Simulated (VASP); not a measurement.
# Te2Mo (P6_3/mmc) in VASP: a series of runs

Te2Mo is run at these levels: PBE; tasks: single point.

All numbers are computed with VASP 6.6.1; they aren't measurements. Logs are shortened: lines on timing, memory, paths and dates and some standing lists are left out, and cuts for length are marked.

## Step 1: The cell of the first run

The structure is hexagonal, space group P6_3/mmc (No. 194). The conventional cell has a = 3.542 Å, b = 3.542 Å, c = 14.066 Å, α = 90.00°, β = 90.00°, γ = 120.00°. Within 3.7 Å of Te (site symmetry 3m) lie 3 Mo at 2.73 Å and 7 Te at 3.54 to 3.62 Å. Mo (site symmetry -6m2) has 6 Te at 2.73 Å and 6 Mo at 3.54 Å within 3.6 Å.

## Step 2: Single point, PBE (25.46 Å³/atom)

Contents of INCAR:

```
PREC     = Accurate       # precision mode
ENCUT    = 520            # plane-wave cutoff, eV
EDIFF    = 1E-7           # SCF threshold, eV
ISMEAR   = -1             # smearing method
SIGMA    = 0.02           # smearing width, eV
LREAL    = F              # projectors in reciprocal space
LASPH    = T              # aspherical terms in the spheres
NELM     = 60             # most SCF steps
ALGO     = Normal         # electronic algorithm
ISIF     = 2              # what is computed and relaxed
LWAVE    = F              # write WAVECAR
LCHARG   = T              # write CHGCAR
GGA      = PE             # functional
LELF     = T              # ELF
LVHAR    = T            
NBANDS   = 35             # bands
```

Contents of KPOINTS:

```
Automatic mesh
0
Gamma
  14 14 3
```

Contents of POSCAR:

```
Te2Mo
1.0
    3.5415000168      0.0000000000      0.0000000000
   -1.7707500084      3.0670289820      0.0000000000
    0.0000000000      0.0000000000     14.0661430943
Te Mo
4 2
Direct
    0.3333333333      0.6666666667      0.6214822664
    0.6666666667      0.3333333333      0.1214822664
    0.3333333333      0.6666666667      0.8785177336
    0.6666666667      0.3333333333      0.3785177336
    0.3333333333      0.6666666667      0.2500000000
    0.6666666667      0.3333333333      0.7500000000
```

Potentials or basis: VASP PAW PBE potentials, release 64 (Te, Mo_sv).

Started as:

```console
$ cat potpaw_PBE.64/Te/POTCAR potpaw_PBE.64/Mo_sv/POTCAR > POTCAR
$ mpirun -np 1 vasp_std > vasp.out
```

OUTCAR:

```text
PREC = Accurate
   ENCUT = 520
   EDIFF = 1E-7
   ISMEAR = -1
   LREAL = F
   LASPH = T
   NELM = 60
   ISIF = 2
   GGA = PE

 ion  position               nearest neighbor table
   1  0.333  0.667  0.621-   6 2.73   6 2.73   6 2.73   3 3.62
   2  0.667  0.333  0.121-   5 2.73   5 2.73   5 2.73   4 3.62
   3  0.333  0.667  0.879-   6 2.73   6 2.73   6 2.73   1 3.62
   4  0.667  0.333  0.379-   5 2.73   5 2.73   5 2.73   2 3.62
   5  0.333  0.667  0.250-   2 2.73   4 2.73   2 2.73   4 2.73   2 2.73   4 2.73
   6  0.667  0.333  0.750-   1 2.73   3 2.73   1 2.73   3 2.73   1 2.73   3 2.73

  LATTYP: Found a hexagonal cell.
 ALAT       =     3.5415000168
 C/A-ratio  =     3.9718037633

  Lattice vectors:

 A1 = (   3.5415000168,   0.0000000000,   0.0000000000)
 A2 = (  -1.7707500084,   3.0670289820,   0.0000000000)
 A3 = (   0.0000000000,   0.0000000000,  14.0661430943)

Analysis of symmetry for initial positions (statically):
=====================================================================
 Subroutine PRICEL returns:
 Original cell was already a primitive cell.

 Routine SETGRP: Setting up the symmetry group for a
 hexagonal supercell.

 Subroutine GETGRP returns: Found 24 space group operations
 (whereof 12 operations were pure point group operations)
 out of a pool of 24 trial point group operations.

The static configuration has the point symmetry D_3d.
 The point group associated with its full space group is D_6h.

Analysis of symmetry for dynamics (positions and initial velocities):
=====================================================================
 Subroutine PRICEL returns:
 Original cell was already a primitive cell.

 Routine SETGRP: Setting up the symmetry group for a
 hexagonal supercell.

 Subroutine GETGRP returns: Found 24 space group operations
 (whereof 12 operations were pure point group operations)
 out of a pool of 24 trial point group operations.

The dynamic configuration has the point symmetry D_3d.
 The point group associated with its full space group is D_6h.

 Subroutine INISYM returns: Found 24 space group operations
 (whereof 12 operations are pure point group operations),
 and found     1 'primitive' translations

----------------------------------------------------------------------------------------

                                     Primitive cell

[... 93 lines left out ...]
   LNONCOLLINEAR =      F non collinear calculations
   LSORBIT =      F    spin-orbit coupling
   LASPH  =      T    aspherical Exc in radial PAW
   ENCUT  =  520.0 eV  38.22 Ry    6.18 a.u.   6.58  6.58 26.15*2*pi/ulx,y,z
   NELM   =     60;   NELMIN=  2; NELMDL= -5     # of ELM steps
   EDIFF  = 0.1E-06   stopping-criterion for ELM
   LREAL  =      F    real-space projection
   EDIFFG = 0.1E-05   stopping-criterion for IOM
   NSW    =      0    number of steps for IOM
   IBRION =     -1    ionic relax: 0-MD 1-quasi-New 2-CG
   NFREE  =      0    steps in history (QN), initial steepest desc. (CG)
   ISIF   =      2    stress and relaxation
   ISYM   =      2    0-nonsym 1-usesym 2-fastsym
   POTIM  = 0.5000    time-step for ionic-motion
   TEBEG  =    0.0;   TEEND  =   0.0 temperature during run
   PSTRESS=    0.0 pullay stress
   NELECT =      52.0000    total number of electrons
   NUPDOWN=      -1.0000    fix difference up-down
   EMIN   =  10.00;   EMAX   =-10.00  energy-range for DOS
   EFERMI =   0.00;   METHOD = LEGACY
   ISMEAR =    -1;   SIGMA  =   0.02  broadening in eV -4-tet -1-fermi 0-gaus
   EFERMI_NEDOS =   21; number of points for ismear=-14 and -15
   IALGO  =     38    algorithm
   IMIX   =      4    mixing-type and parameters
     AMIX     =   0.40;   BMIX     =  1.00
     AMIX_MAG =   1.60;   BMIX_MAG =  1.00
  volume/ion in A,a.u.               =      25.46       171.84
  Fermi-wavevector in a.u.,A,eV,Ry     =   1.143008  2.159972 17.775563  1.306467
  Thomas-Fermi vector in A             =   2.279704
   LORBIT       =      0    0 simple, 1 ext, 2 COOP (PROOUT), +10 PAW based schemes
   GGA     = PE    functional components
   LHFCALC =     F    Hartree Fock is set to
   AEXX    =    0.0000 exact exchange contribution
   IVDW    =     0    specifies the selected vdW correction
   LEPSILON=     F    determine dielectric tensor
   LRPA    =     F    only Hartree local field effects (RPA)
 non-spin polarized calculation
  energy-cutoff  :      520.00
  volume of cell :      152.78
 maximum number of plane-waves:      4162
 NGX is ok and might be reduce to    28

 number of electron      52.0000000 magnetization

 Free energy of the ion-electron system (eV)
  ---------------------------------------------------
  ext. energy  EPLUGINS =         0.00000000
  ---------------------------------------------------
  free energy    TOTEN  =       -36.02447202 eV

  energy without entropy =      -36.02447202  energy(sigma->0) =      -36.02447202

 E-fermi :   8.2581     XC(G=0): -10.3423

 val. band max:        7.8982306055   @ k =   0.0000   0.0000   0.0000
 cond. band min:       8.6527974098   @ k =   0.2143   0.2143   0.0000
 fundamental gap:      0.7545668044
 Fermi energy:         8.2581379102

 k-point     1 :       0.0000    0.0000    0.0000
  band No.  band energies     occupation
      1     -52.9409      2.00000
      2     -52.9409      2.00000
      3     -27.0931      2.00000
      4     -27.0931      2.00000
      5     -26.9842      2.00000
      6     -26.9842      2.00000
[... 901 lines left out ...]
     34      11.8576      0.00000
     35      12.1830      0.00000

 [... further k-points ...]
[... 5 lines left out ...]
  --------------------------------------------------------------------------------------
  -------------------------------------------------------------------------------------
  Total        1.0242732      1.0242732      1.6616275      0.0000000     -0.0000000      0.0000000
  in kB       10.7410372     10.7410372     17.4246513      0.0000000     -0.0000000      0.0000000
  external PRESSURE =      12.9689086 kB  Pullay stress =       0.0000000 kB

 VOLUME and BASIS-vectors are now :
 -----------------------------------------------------------------------------
  energy-cutoff  :      520.00
  volume of cell :      152.78
      direct lattice vectors                 reciprocal lattice vectors
     3.541500017  0.000000000  0.000000000     0.282366228  0.163024218  0.000000000
    -1.770750008  3.067028982  0.000000000     0.000000000  0.326048435  0.000000000
     0.000000000  0.000000000 14.066143094     0.000000000  0.000000000  0.071092694

 POSITION                                       TOTAL-FORCE (eV/Angst)
 -----------------------------------------------------------------------------------
     -0.00000      2.04469      8.74186         0.000000      0.000000     -0.014090
      1.77075      1.02234      1.70879         0.000000     -0.000000     -0.014090
     -0.00000      2.04469     12.35736         0.000000      0.000000      0.014090
      1.77075      1.02234      5.32428         0.000000      0.000000      0.014090
     -0.00000      2.04469      3.51654        -0.000000     -0.000000      0.000000
      1.77075      1.02234     10.54961         0.000000      0.000000      0.000000
 -----------------------------------------------------------------------------------
    total drift:                               -0.000000      0.000000     -0.000000

  FREE ENERGIE OF THE ION-ELECTRON SYSTEM (eV)
  ---------------------------------------------------
  free  energy   TOTEN  =       -36.0244720171 eV

  energy  without entropy=      -36.0244720170  energy(sigma->0) =      -36.02447202
```

OSZICAR:

```text
N       E                     dE             d eps       ncg     rms          rms(c)
DAV:   1     0.389479244218E+03    0.38948E+03   -0.26871E+04  3848   0.133E+03
DAV:   2    -0.160646025899E+02   -0.40554E+03   -0.39275E+03  4069   0.316E+02
DAV:   3    -0.368360575176E+02   -0.20771E+02   -0.20352E+02  4095   0.624E+01
DAV:   4    -0.373058228785E+02   -0.46977E+00   -0.46786E+00  4000   0.933E+00
DAV:   5    -0.373172099517E+02   -0.11387E-01   -0.11383E-01  4252   0.150E+00    0.210E+01
DAV:   6    -0.365675381813E+02    0.74967E+00   -0.61368E+00  3667   0.136E+01    0.883E+00
DAV:   7    -0.364721403967E+02    0.95398E-01   -0.51957E+00  3509   0.111E+01    0.617E+00
DAV:   8    -0.360275590456E+02    0.44458E+00   -0.95987E-01  3550   0.542E+00    0.260E+00
DAV:   9    -0.360320479741E+02   -0.44889E-02   -0.21865E-01  3917   0.212E+00    0.107E+00
DAV:  10    -0.360241971576E+02    0.78508E-02   -0.32080E-02  3645   0.105E+00    0.360E-01
DAV:  11    -0.360245996243E+02   -0.40247E-03   -0.22178E-03  4122   0.224E-01    0.172E-01
DAV:  12    -0.360245235539E+02    0.76070E-04   -0.15081E-04  3914   0.628E-02    0.159E-01
DAV:  13    -0.360244757512E+02    0.47803E-04   -0.13793E-04  3669   0.628E-02    0.454E-02
DAV:  14    -0.360244735977E+02    0.21535E-05   -0.14700E-05  3992   0.171E-02    0.307E-02
DAV:  15    -0.360244733671E+02    0.23059E-06   -0.45800E-07  3337   0.318E-03    0.205E-02
DAV:  16    -0.360244720506E+02    0.13165E-05   -0.22731E-06  3949   0.816E-03    0.361E-03
DAV:  17    -0.360244720171E+02    0.33484E-07   -0.27741E-07  2943   0.250E-03
   1 F= -.36024472E+02 E0= -.36024472E+02  d E =-.732151E-10
```

It took 3 min on 1 thread of AMD EPYC 9R45 (Zen 5), shared host; peak memory 0.38 GiB.

What came out:

* Free energy: -36.0245 eV
* Pressure: 1.3 GPa
* Largest force: 0.014 eV/Å
* Band gap on the k mesh: 0.75 eV (least direct gap 1.07 eV)

Forces in eV/Å, atoms in the order of the input:
```
Te   0.000  0.000 -0.014
Te   0.000  0.000 -0.014
Te   0.000  0.000  0.014
Te   0.000  0.000  0.014
Mo   0.000  0.000  0.000
Mo   0.000  0.000  0.000
```

Stress tensor (GPa, compression positive):
```
1.07 0.00 0.00
0.00 1.07 0.00
0.00 0.00 1.74
```

Levels at points of the mesh, in eV from the valence-band top:
```
           k point  band 24  band 25  band 26  band 27  band 28  band 29
(0.00, 0.00, 0.00)    -1.00    -0.34     0.00     2.83     2.83     2.96
(0.50, 0.00, 0.00)    -0.93    -0.62    -0.35     1.22     1.28     1.43
```

Caveat: spin-orbit coupling is left out, which moves the levels of the heavy elements; this functional lacks dispersion, which binds layers or chains, so the pressure and a relaxed spacing across them are unreliable. A k mesh can miss the band edges.

## Step 3: Single point, PBE (z stretched by +2 %, then relaxed in part)

Contents of INCAR:

```
PREC     = Accurate       # precision mode
ENCUT    = 520            # plane-wave cutoff, eV
EDIFF    = 1E-6           # SCF threshold, eV
ISMEAR   = -1             # smearing method
SIGMA    = 0.02           # smearing width, eV
LREAL    = False          # projectors in reciprocal space
LASPH    = True           # aspherical terms in the spheres
NELM     = 60             # most SCF steps
ALGO     = Normal         # electronic algorithm
ISIF     = 2              # what is computed and relaxed
LWAVE    = False          # write WAVECAR
LCHARG   = False          # write CHGCAR
GGA      = PE             # functional
NBANDS   = 35             # bands
```

Contents of KPOINTS:

```
regular mesh
0
Gamma
  14 14 3
```

Contents of POSCAR:

```
Te2Mo
1.0
    3.5182000000      0.0000000000      0.0000000000
   -1.7591000000      3.0468505756      0.0000000000
    0.0000000000      0.0000000000     14.2530720000
Te Mo
4 2
Direct
    0.3333333333      0.6666666667      0.6224373059
    0.6666666667      0.3333333333      0.1224373059
    0.3333333333      0.6666666667      0.8775626941
    0.6666666667      0.3333333333      0.3775626941
    0.3333333333      0.6666666667      0.2500000000
    0.6666666667      0.3333333333      0.7500000000
```

Potentials or basis: VASP PAW PBE potentials, release 64 (Te, Mo_sv).

Started as:

```console
$ cat potpaw_PBE.64/Te/POTCAR potpaw_PBE.64/Mo_sv/POTCAR > POTCAR
$ mpirun -np 1 vasp_std > vasp.out
```

OUTCAR:

```text
PREC = Accurate
   ENCUT = 520
   EDIFF = 1E-6
   ISMEAR = -1
   LREAL = False
   LASPH = True
   NELM = 60
   ISIF = 2
   GGA = PE

 ion  position               nearest neighbor table
   1  0.333  0.667  0.622-   6 2.73   6 2.73   6 2.73   3 3.64
   2  0.667  0.333  0.122-   5 2.73   5 2.73   5 2.73   4 3.64
   3  0.333  0.667  0.878-   6 2.73   6 2.73   6 2.73   1 3.64
   4  0.667  0.333  0.378-   5 2.73   5 2.73   5 2.73   2 3.64
   5  0.333  0.667  0.250-   2 2.73   4 2.73   2 2.73   4 2.73   2 2.73   4 2.73
   6  0.667  0.333  0.750-   1 2.73   3 2.73   1 2.73   3 2.73   1 2.73   3 2.73

  LATTYP: Found a hexagonal cell.
 ALAT       =     3.5182000000
 C/A-ratio  =     4.0512398386

  Lattice vectors:

 A1 = (   3.5182000000,   0.0000000000,   0.0000000000)
 A2 = (  -1.7591000000,   3.0468505756,   0.0000000000)
 A3 = (   0.0000000000,   0.0000000000,  14.2530720000)

Analysis of symmetry for initial positions (statically):
=====================================================================
 Subroutine PRICEL returns:
 Original cell was already a primitive cell.
[... 176 lines left out ...]
  free energy    TOTEN  =       -36.02428432 eV

  energy without entropy =      -36.02428432  energy(sigma->0) =      -36.02428432

 E-fermi :   8.1895     XC(G=0): -10.3289

 val. band max:        7.8026900477   @ k =   0.0000   0.0000   0.0000
 cond. band min:       8.6438324174   @ k =   0.2143   0.2143   0.0000
 fundamental gap:      0.8411423697
 Fermi energy:         8.1894538650

 k-point     1 :       0.0000    0.0000    0.0000
  band No.  band energies     occupation
      1     -52.9229      2.00000
      2     -52.9229      2.00000
      3     -27.0889      2.00000
      4     -27.0888      2.00000
      5     -26.9586      2.00000
      6     -26.9586      2.00000
[... 901 lines left out ...]
     34      11.9096      0.00000
     35      12.2431      0.00000

 [... further k-points ...]
[... 5 lines left out ...]
  --------------------------------------------------------------------------------------
  -------------------------------------------------------------------------------------
  Total        1.8241320      1.8241320      1.2660608      0.0000000      0.0000000      0.0000000
  in kB       19.1287537     19.1287537     13.2765428      0.0000000      0.0000000      0.0000000
  external PRESSURE =      17.1780167 kB  Pullay stress =       0.0000000 kB

 VOLUME and BASIS-vectors are now :
 -----------------------------------------------------------------------------
  energy-cutoff  :      520.00
  volume of cell :      152.78
      direct lattice vectors                 reciprocal lattice vectors
     3.518200000  0.000000000  0.000000000     0.284236257  0.164103880  0.000000000
    -1.759100000  3.046850576  0.000000000     0.000000000  0.328207759  0.000000000
     0.000000000  0.000000000 14.253072000     0.000000000  0.000000000  0.070160314

 POSITION                                       TOTAL-FORCE (eV/Angst)
 -----------------------------------------------------------------------------------
     -0.00000      2.03123      8.87164         0.000000     -0.000000     -0.012655
      1.75910      1.01562      1.74511         0.000000      0.000000     -0.012655
     -0.00000      2.03123     12.50796         0.000000     -0.000000      0.012655
      1.75910      1.01562      5.38143         0.000000      0.000000      0.012655
     -0.00000      2.03123      3.56327         0.000000     -0.000000      0.000000
      1.75910      1.01562     10.68980        -0.000000     -0.000000      0.000000
 -----------------------------------------------------------------------------------
    total drift:                               -0.000000      0.000000     -0.000000

  FREE ENERGIE OF THE ION-ELECTRON SYSTEM (eV)
  ---------------------------------------------------
  free  energy   TOTEN  =       -36.0242843213 eV

  energy  without entropy=      -36.0242843213  energy(sigma->0) =      -36.02428432
```

stdout:

```text
POSCAR found type information on POSCAR TeMo
 POSCAR found :  2 types and       6 ions
 scaLAPACK will be used
 LDA part: xc-table for (Slater+PW92), standard interpolation
 POSCAR, INCAR and KPOINTS ok, starting setup
 FFT: planning ... GRIDC
 FFT: planning ... GRID_SOFT
 FFT: planning ... GRID
 WAVECAR not read
 entering main loop
```

Wall time 2.8 min (1 thread of AMD EPYC 9R45 (Zen 5), shared host); peak memory 0.37 GiB.

What came out:

* Free energy: -36.0243 eV
* Pressure: 1.7 GPa
* Largest force: 0.013 eV/Å
* Band gap on the k mesh: 0.84 eV (least direct gap 1.12 eV)

Forces in eV/Å, atoms in the order of the input:
```
Te   0.000  0.000 -0.013
Te   0.000  0.000 -0.013
Te   0.000  0.000  0.013
Te   0.000  0.000  0.013
Mo   0.000  0.000  0.000
Mo   0.000  0.000  0.000
```

Caveat: the cell differs from its parent crystal (z stretched by +2 %, then relaxed in part); spin-orbit coupling is left out, which moves the levels of the heavy elements; this functional lacks dispersion, which binds layers or chains, so the pressure and a relaxed spacing across them are unreliable. A k mesh can miss the band edges.

(Part 1 of 2 ends here.)
